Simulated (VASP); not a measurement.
Set up this calculation in VASP 6.6.1, as the native input.

```yaml
Task: single point
Functional: HSE06
Potentials_or_basis: VASP PAW PBE potentials, release 64 (Sr_sv, Te)
Cutoff: 400 eV
k_mesh: 4 × 4 × 4
Occupations: gaussian, width 0.01 eV
Spin: no spin polarisation
Dipole_correction: no
Grid_for_exact_exchange_PRECFOCK: Normal
Further_INCAR_settings: ALGO = Normal; EDIFF = 1e-06; NBANDS = 15
Share_of_exact_exchange: 0.25
Screening_parameter: 0.2079 1/Å
```

Crystal: SrTe.

```
Sr Te
1.0
     4.07897    0.00000    0.00000
     0.00000    4.07897    0.00000
     0.00000    0.00000    4.07897
Sr Te
1 1
Direct
  0.00000 0.00000 0.00000
  0.50000 0.50000 0.50000
```

These files were run (other wordings do the same):

POSCAR

```
SrTe
1.0
    4.0789691265      0.0000000000      0.0000000000
    0.0000000000      4.0789691265      0.0000000000
    0.0000000000      0.0000000000      4.0789691265
Sr Te
1 1
Direct
    0.0000000000      0.0000000000      0.0000000000
    0.5000000000      0.5000000000      0.5000000000
```

INCAR.step1

```
  ALGO = Normal
  EDIFF = 1E-5
  ENCUT = 400
  GGA = PE
  GGA_COMPAT = F
  ISIF = 2
  ISMEAR = 0
  LASPH = T
  LREAL = F
  LWAVE = T
  NBANDS = 15
  NELM = 120
  PREC = Accurate
  SIGMA = 0.01
```

INCAR.step2

```
  ALGO = Normal
  EDIFF = 1E-6
  ENCUT = 400
  GGA = PE
  GGA_COMPAT = F
  HFSCREEN = 0.2079
  ISIF = 2
  ISMEAR = 0
  ISTART = 1
  LASPH = T
  LCHARG = T
  LELF = T
  LHFCALC = T
  LREAL = F
  LVHAR = T
  LWAVE = F
  NBANDS = 15
  NELM = 120
  PREC = Accurate
  PRECFOCK = Normal
  SIGMA = 0.01
```

KPOINTS

```
k-points
0
Gamma
  4 4 4
```

Potentials or basis: VASP PAW PBE potentials, release 64 (Sr_sv, Te).

The run is started by

```bash
$ cat potpaw_PBE.64/Sr_sv/POTCAR potpaw_PBE.64/Te/POTCAR > POTCAR
$ cp INCAR.step1 INCAR
$ mpirun -np 1 vasp_std > vasp.out
$ cp INCAR.step2 INCAR
$ mpirun -np 1 vasp_std > vasp.out
```

It gave:

The pressure is -0.1 GPa and the band gap on the k mesh is 1.08 eV.

Caveat: the structure was generated, so it needn't be the stable form of SrTe; the PAW data sets were made with another functional, which shifts forces and pressure a little; spin-orbit coupling is left out, which moves the levels of the heavy elements.

Wall time 9.5 min on 1 thread of Intel Xeon 8259CL (shared host), peak memory 0.25 GiB.
